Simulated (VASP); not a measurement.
Wanted: the native input for a VASP 6.6.1 run.

```
Task                   : single point
Functional             : PBE
Potentials or basis    : VASP PAW PBE potentials, release 64 (Zr_sv, Al, N)
Cutoff                 : 520 eV
k mesh                 : 6 × 6 × 6
Occupations            : gaussian, width 0.1 eV
Spin                   : collinear spin
Starting moments       : [1.0, 1.0, 1.0, 0.0, 0.0, 0.0, 0.0, 0.0] μB
Dipole correction      : no
Further INCAR settings : ALGO = Normal; EDIFF = 1e-06; NBANDS = 44
```

The structure of Zr3AlN4 lies in POSCAR:

```
Zr3AlN4
1.0
   -2.2644209059      2.2644209059      4.4766909560
    2.2644209059     -2.2644209059      4.4766909560
    2.2644209059      2.2644209059     -4.4766909560
Zr Al N
3 1 4
Direct
    0.7500000000      0.2500000000      0.5000000000
    0.5000000000      0.5000000000      0.0000000000
    0.2500000000      0.7500000000      0.5000000000
    0.0000000000      0.0000000000      0.0000000000
    0.5000000000      0.0000000000      0.5000000000
    0.2252900728      0.2252900728      0.0000000000
    0.0000000000      0.5000000000      0.5000000000
    0.7747099272      0.7747099272      0.0000000000
```

The input as run:

INCAR

```
PREC = Accurate
ENCUT = 520
EDIFF = 1E-6
ISMEAR = 0
SIGMA = 0.1
LREAL = False
LASPH = True
NELM = 150
ALGO = Normal
ISIF = 2
LWAVE = False
LCHARG = False
ISPIN = 2
MAGMOM = 1 1 1 0 0 0 0 0
LORBIT = 11
LMAXMIX = 4
GGA = PE
NBANDS = 44
```

KPOINTS

```
Automatic mesh
0
Gamma
  6 6 6
```

Potentials or basis: VASP PAW PBE potentials, release 64 (Zr_sv, Al, N).

The run is started by

```bash
$ cat potpaw_PBE.64/Zr_sv/POTCAR potpaw_PBE.64/Al/POTCAR potpaw_PBE.64/N/POTCAR > POTCAR
$ mpirun -np 1 vasp_std > vasp.out
```

It gave:

```
Pressure                                              : -0.2 GPa
Largest force                                         : 0.014 eV/Å
Net moment                                            : 0.00 μB per cell
Valence electrons inside the program's atomic spheres : Zr 9.89, 9.88 (each value once); Al 0.62; N 3.72, 3.73 (each value once)
```

It took 6.1 min on 1 thread of AMD EPYC (Zen 3), with other jobs on the host, peak memory 0.39 GiB.
